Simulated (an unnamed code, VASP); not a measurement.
# One calculation of Te2Mo, two programs

```
CELL_PARAMETERS angstrom
3.47304 0.00000 0.00000
-1.73652 3.00774 0.00000
0.00000 0.00000 13.77293
ATOMIC_POSITIONS crystal
Te 0.33333 0.66667 0.61958
Te 0.66667 0.33333 0.11958
Te 0.66667 0.33333 0.38042
Te 0.33333 0.66667 0.88042
Mo 0.33333 0.66667 0.25000
Mo 0.66667 0.33333 0.75000
```

Alike in both runs: functional LDA; k mesh 9 × 9 × 2; no spin polarisation.

The unnamed code relaxed the structure, and its values are those at the end. VASP's run is a single point on that final structure, the one shown.

|  | VASP | unnamed code |
| --- | --- | --- |
| version | VASP 6.6.1 | unnamed code |
| potentials or method | VASP PAW LDA potentials, release 64 (Te, Mo_sv) | plane-wave PAW DFT |
| plane-wave cutoff (eV) | 520 | 420 |
| occupations | gaussian, width 0.01 eV | fixed |
| valence electrons in the cell | 52 | 92 |

```tsv
	VASP	unnamed code	unnamed code less VASP
pressure (GPa)	0.3	0.0	-0.26
rms of the force components (eV/Å)	0.026	0.002	-0.0245
```

The unnamed code warns that its potentials were made for another functional, while VASP's fit it. LDA's correlation is that of Perdew and Zunger in VASP and of Perdew and Wang (1992) in the unnamed code. VASP's potentials hold 52 valence electrons a cell and the unnamed code's 92, so a difference there can come from the potentials and not from the codes.

Neither program's run includes spin-orbit coupling.

Cost of the runs:

- unnamed code: 9.2 s of wall time on 8 threads of an Intel Xeon Platinum 8488C (Sapphire Rapids), started by `dft run input.yaml --threads 8 --pin off --max-ram 18841MiB --backend cpu --events-out ev --progress --plain --runs-dir out`.

Each run was timed once on a shared host, so it is rough. The unnamed code's time covers its whole relaxation, of 7 steps. The unnamed code was a development build.
